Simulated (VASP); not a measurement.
# SrCl2 (P-3m1) in VASP: further runs, part 2 of 2

VASP 6.6.1.

## (3) Single point, PBE

Contents of INCAR:

```
SYSTEM = SrCl2
ALGO = Normal
EDIFF = 1E-6
ENCUT = 500
GGA = PE
GGA_COMPAT = .False.
ISIF = 2
ISMEAR = 1
LASPH = .True.
LCHARG = .False.
LREAL = .False.
LWAVE = .False.
NBANDS = 19
NELM = 120
PREC = Accurate
SIGMA = 0.001
```

Contents of KPOINTS:

```
k-points
0
Gamma
  6 6 4
  0 0 0
```

Contents of POSCAR:

```
SrCl2
1.0
    4.4072489055      0.0000000000      0.0000000000
   -2.2036244528      3.8167895130      0.0000000000
    0.0000000000      0.0000000000      5.5960650195
Sr Cl
1 2
Direct
    0.0000000000      0.0000000000      0.0000000000
    0.3333333333      0.6666666667      0.2486950203
    0.6666666667      0.3333333333      0.7513049797
```

Potentials or basis: VASP PAW PBE potentials, release 64 (Sr_sv, Cl).

On the command line:

```sh
cat potpaw_PBE.64/Sr_sv/POTCAR potpaw_PBE.64/Cl/POTCAR > POTCAR
mpirun -np 1 vasp_std > vasp.out
```

OUTCAR:

```text
SYSTEM = SrCl2
   EDIFF = 1E-6
   ENCUT = 500
   GGA = PE
   ISIF = 2
   ISMEAR = 1
   LASPH = .True.
   LREAL = .False.
   NELM = 120
   PREC = Accurate

 ion  position               nearest neighbor table
   1  0.000  0.000  0.000-   2 2.90   3 2.90   3 2.90   2 2.90   3 2.90   2 2.90
   2  0.333  0.667  0.249-   1 2.90   1 2.90   1 2.90
   3  0.667  0.333  0.751-   1 2.90   1 2.90   1 2.90

  LATTYP: Found a hexagonal cell.
 ALAT       =     4.4072489055
 C/A-ratio  =     1.2697410878

  Lattice vectors:

 A1 = (   4.4072489055,   0.0000000000,   0.0000000000)
 A2 = (  -2.2036244528,   3.8167895130,   0.0000000000)
 A3 = (   0.0000000000,   0.0000000000,   5.5960650195)

Analysis of symmetry for initial positions (statically):
=====================================================================
 Subroutine PRICEL returns:
 Original cell was already a primitive cell.

 Routine SETGRP: Setting up the symmetry group for a
[... 164 lines left out ...]
  ---------------------------------------------------
  free energy    TOTEN  =       -12.59900873 eV

  energy without entropy =      -12.59900873  energy(sigma->0) =      -12.59900873

 E-fermi :  -0.7248     XC(G=0):  -7.7966

 val. band max:       -0.7483116236   @ k =   0.0000   0.0000   0.0000
 cond. band min:       4.4103000783   @ k =   0.0000   0.0000   0.0000
 fundamental gap:      5.1586117019
 Fermi energy:        -0.7248010706

 k-point     1 :       0.0000    0.0000    0.0000
  band No.  band energies     occupation
      1     -33.4157      2.00000
      2     -15.6857      2.00000
      3     -15.3899      2.00000
      4     -15.3899      2.00000
      5     -13.6750      2.00000
      6     -12.9641      2.00000
[... 505 lines left out ...]
      6     -13.1559      2.00000
[... 11 lines left out ...]
     18       8.0237      0.00000
     19       9.2958      0.00000

------------------------ aborting loop because EDIFF is reached ----------------------------------------

  FORCE on cell =-STRESS in cart. coord.  units (eV):
  Direction    XX          YY          ZZ          XY          YZ          ZX
  --------------------------------------------------------------------------------------
  -------------------------------------------------------------------------------------
  Total        0.7434535      0.7434535      0.7604707     -0.0000000      0.0000000     -0.0000000
  in kB       12.6536513     12.6536513     12.9432854     -0.0000000      0.0000000     -0.0000000
  external PRESSURE =      12.7501960 kB  Pullay stress =       0.0000000 kB

 VOLUME and BASIS-vectors are now :
 -----------------------------------------------------------------------------
  energy-cutoff  :      500.00
  volume of cell :       94.13
      direct lattice vectors                 reciprocal lattice vectors
     4.407248906  0.000000000  0.000000000     0.226898916  0.131000150  0.000000000
    -2.203624453  3.816789513  0.000000000     0.000000000  0.262000301  0.000000000
     0.000000000  0.000000000  5.596065020     0.000000000  0.000000000  0.178696994

 POSITION                                       TOTAL-FORCE (eV/Angst)
 -----------------------------------------------------------------------------------
      0.00000      0.00000      0.00000        -0.000000      0.000000      0.000000
     -0.00000      2.54453      1.39171        -0.000000     -0.000000      0.024180
      2.20362      1.27226      4.20435         0.000000      0.000000     -0.024180
 -----------------------------------------------------------------------------------
    total drift:                                0.000000     -0.000000     -0.000000

  FREE ENERGIE OF THE ION-ELECTRON SYSTEM (eV)
  ---------------------------------------------------
  free  energy   TOTEN  =       -12.5990087293 eV

  energy  without entropy=      -12.5990087293  energy(sigma->0) =      -12.59900873
```

OSZICAR:

```text
N       E                     dE             d eps       ncg     rms          rms(c)
DAV:   1     0.143074159998E+03    0.14307E+03   -0.10927E+04   912   0.108E+03
DAV:   2    -0.320772605037E+01   -0.14628E+03   -0.14319E+03  1194   0.216E+02
DAV:   3    -0.126332637632E+02   -0.94255E+01   -0.93960E+01  1207   0.557E+01
DAV:   4    -0.129420543827E+02   -0.30879E+00   -0.30841E+00  1497   0.871E+00
DAV:   5    -0.129459639977E+02   -0.39096E-02   -0.39092E-02  1243   0.868E-01    0.156E+01
DAV:   6    -0.125799133078E+02    0.36605E+00   -0.78003E-01  1013   0.465E+00    0.982E+00
DAV:   7    -0.125959745023E+02   -0.16061E-01   -0.56487E-01  1201   0.420E+00    0.190E+00
DAV:   8    -0.125963951234E+02   -0.42062E-03   -0.73768E-02  1015   0.148E+00    0.598E-01
DAV:   9    -0.125973229070E+02   -0.92778E-03   -0.26012E-03  1171   0.317E-01    0.224E-01
DAV:  10    -0.125987304074E+02   -0.14075E-02   -0.98451E-04   990   0.184E-01    0.394E-02
DAV:  11    -0.125989394520E+02   -0.20904E-03   -0.11440E-04  1138   0.616E-02    0.277E-02
DAV:  12    -0.125989964844E+02   -0.57032E-04   -0.39130E-05  1017   0.365E-02    0.957E-03
DAV:  13    -0.125990081671E+02   -0.11683E-04   -0.12434E-05  1124   0.206E-02    0.436E-03
DAV:  14    -0.125990087293E+02   -0.56217E-06   -0.67866E-07  1002   0.490E-03
   1 F= -.12599009E+02 E0= -.12599009E+02  d E =0.000000E+00
```

Wall time 59 s (1 thread of Intel Xeon 8259CL, shared host); peak memory 0.21 GiB.

Results:

* Free energy: -12.5990 eV
* Pressure: 1.3 GPa
* Largest force: 0.024 eV/Å
* Band gap on the k mesh: 5.16 eV

Forces in eV/Å, atoms in the order of the input:
```
Sr   0.000  0.000  0.000
Cl   0.000  0.000  0.024
Cl   0.000  0.000 -0.024
```

Levels at points of the mesh, in eV from the valence-band top:
```tsv
k point	band 8	band 9	band 10	band 11	band 12	band 13	band 14	band 15	band 16	band 17
(0.00, 0.00, 0.00)	-1.45	-1.45	-0.45	-0.45	0.00	5.16	6.69	6.69	7.41	7.60
(0.50, 0.00, 0.00)	-1.05	-0.97	-0.96	-0.94	-0.80	5.46	7.00	8.09	8.15	8.69
(0.00, 0.00, 0.50)	-1.32	-1.30	-0.94	-0.63	-0.63	6.43	6.43	6.62	7.24	7.85
(0.50, 0.00, 0.50)	-1.57	-1.23	-0.76	-0.57	-0.29	6.14	7.53	7.82	8.03	8.31
```

A k mesh can miss the band edges.

## (4) Single point, PBE+D3(BJ)

Contents of INCAR:

```
PREC = Accurate
ENCUT = 500
EDIFF = 1E-6
ISMEAR = 0
SIGMA = 0.01
LREAL = F
LASPH = T
NELM = 120
ALGO = Normal
ISIF = 2
LWAVE = F
LCHARG = F
GGA = PE
IVDW = 12
NBANDS = 19
GGA_COMPAT = F
```

Contents of KPOINTS:

```
regular mesh
0
Gamma
  6 6 4
```

POSCAR is that of step 3.

On the command line:

```sh
cat potpaw_PBE.64/Sr_sv/POTCAR potpaw_PBE.64/Cl/POTCAR > POTCAR
mpirun -np 1 vasp_std > vasp.out
```

Wall time 56 s (1 thread of Intel Xeon 8259CL, shared host); peak memory 0.22 GiB.

Results (log left out):

```
Free energy                : -13.1908 eV
Pressure                   : 0.1 GPa
Largest force              : 0.038 eV/Å
Band gap on the k mesh     : 5.16 eV
Dispersion energy per atom : -0.197 eV
```

Forces in eV/Å, atoms in the order of the input:
```
Sr   0.000  0.000  0.000
Cl   0.000  0.000  0.038
Cl   0.000  0.000 -0.038
```

Stress tensor (GPa, compression positive):
```
0.18 0.00 0.00
0.00 0.18 0.00
0.00 0.00 0.08
```

Levels at points of the mesh, in eV from the valence-band top:
| k point | band 10 | band 11 | band 12 | band 13 | band 14 | band 15 |
| --- | --- | --- | --- | --- | --- | --- |
| (0.00, 0.00, 0.00) | -0.45 | -0.45 | 0.00 | 5.16 | 6.69 | 6.69 |
| (0.50, 0.00, 0.00) | -0.96 | -0.94 | -0.80 | 5.46 | 7.00 | 8.09 |
| (0.00, 0.00, 0.50) | -0.94 | -0.63 | -0.63 | 6.43 | 6.43 | 6.62 |
| (0.50, 0.00, 0.50) | -0.76 | -0.57 | -0.29 | 6.14 | 7.53 | 7.82 |

## (5) Single point, PBE

Contents of INCAR:

```
SYSTEM = SrCl2
PREC     = Accurate       ! precision mode
ENCUT    = 500            ! plane-wave cutoff, eV
EDIFF    = 1E-6           ! SCF threshold, eV
ISMEAR   = -5             ! smearing method
SIGMA    = 0.1            ! smearing width, eV
LREAL    = .False.        ! projectors in reciprocal space
LASPH    = .True.         ! aspherical terms in the spheres
NELM     = 120            ! most SCF steps
ALGO     = Normal         ! electronic algorithm
ISIF     = 2              ! what is computed and relaxed
LWAVE    = .False.        ! write WAVECAR
LCHARG   = .True.         ! write CHGCAR
GGA      = PE             ! functional
LELF     = .True.         ! ELF
LVHAR    = .True.       
NBANDS   = 19             ! bands
GGA_COMPAT= .False.
```

Contents of KPOINTS:

```
Automatic mesh
0
Gamma
  6 6 4
  0 0 0
```

POSCAR is that of step 4.

On the command line:

```sh
cat potpaw_PBE.64/Sr_sv/POTCAR potpaw_PBE.64/Cl/POTCAR > POTCAR
mpirun -np 1 vasp_std > vasp.out
```

Wall time 58 s (1 thread of Intel Xeon 8259CL, shared host); peak memory 0.21 GiB.

Results (log left out):

```
Free energy            : -12.5990 eV
Pressure               : 1.3 GPa
Largest force          : 0.024 eV/Å
Band gap on the k mesh : 5.16 eV
```

Forces in eV/Å, atoms in the order of the input:
```
Sr   0.000  0.000  0.000
Cl   0.000  0.000  0.024
Cl   0.000  0.000 -0.024
```

Levels at points of the mesh, in eV from the valence-band top:
```csv
k point,band 9,band 10,band 11,band 12,band 13,band 14,band 15,band 16
"(0.00, 0.00, 0.00)",-1.45,-0.45,-0.45,0.00,5.16,6.69,6.69,7.41
"(0.50, 0.00, 0.00)",-0.97,-0.96,-0.94,-0.80,5.46,7.00,8.09,8.15
"(0.00, 0.00, 0.50)",-1.30,-0.94,-0.63,-0.63,6.43,6.43,6.62,7.24
"(0.50, 0.00, 0.50)",-1.23,-0.76,-0.57,-0.29,6.14,7.53,7.82,8.03
```

A k mesh can miss the band edges.

## (6) Single point, PBE

Contents of INCAR:

```
SYSTEM = SrCl2
PREC = Accurate
ENCUT = 500
EDIFF = 1E-6
ISMEAR = 0
SIGMA = 0.001
LREAL = .False.
LASPH = .True.
NELM = 120
ALGO = Normal
ISIF = 2
LWAVE = .False.
LCHARG = .False.
GGA = PE
NBANDS = 19
GGA_COMPAT = .False.
```

KPOINTS is that of step 5.

POSCAR is that of step 5.

Potentials or basis: VASP PAW PBE potentials, release 64 (Sr_sv, Cl).

On the command line:

```sh
cat potpaw_PBE.64/Sr_sv/POTCAR potpaw_PBE.64/Cl/POTCAR > POTCAR
mpirun -np 1 vasp_std > vasp.out
```

Run time: 58 s. Hardware: 1 thread of Intel Xeon 8259CL, shared host; peak memory 0.21 GiB.

It converged, with:

```
Free energy            : -12.5990 eV
Pressure               : 1.3 GPa
Largest force          : 0.024 eV/Å
Band gap on the k mesh : 5.16 eV
```

Forces on the atoms (eV/Å):
```
Sr   0.000  0.000  0.000
Cl   0.000  0.000  0.024
Cl   0.000  0.000 -0.024
```

Levels at points of the mesh, in eV from the valence-band top:
| k point | band 10 | band 11 | band 12 | band 13 | band 14 | band 15 |
| --- | --- | --- | --- | --- | --- | --- |
| (0.00, 0.00, 0.00) | -0.45 | -0.45 | 0.00 | 5.16 | 6.69 | 6.69 |
| (0.50, 0.00, 0.00) | -0.96 | -0.94 | -0.80 | 5.46 | 7.00 | 8.09 |
| (0.00, 0.00, 0.50) | -0.94 | -0.63 | -0.63 | 6.43 | 6.43 | 6.62 |
| (0.50, 0.00, 0.50) | -0.76 | -0.57 | -0.29 | 6.14 | 7.53 | 7.82 |

## (7) Overview

```tsv
level	k mesh	smearing	gap on the mesh (eV)	pressure (GPa)	largest force (eV/Å)
PBE	8 × 8 × 1	gaussian 0.01 eV	5.16	1.1	0.03
PBE	6 × 6 × 4	methfessel-paxton 0.001 eV	5.16	1.3	0.02
PBE+D3(BJ)	6 × 6 × 4	gaussian 0.01 eV	5.16	0.1	0.04
PBE	6 × 6 × 4	tetrahedron	5.16	1.3	0.02
PBE	6 × 6 × 4	gaussian 0.001 eV	5.16	1.3	0.02
```

Alike in all rows: task single point; potentials or basis VASP PAW PBE potentials, release 64 (Sr_sv, Cl); no spin polarisation; cell as given; cutoff (eV) 500.

Caveats: some runs use coarse meshes.

Total energies depend on the potentials used, so only differences within one code and one set of settings carry meaning.
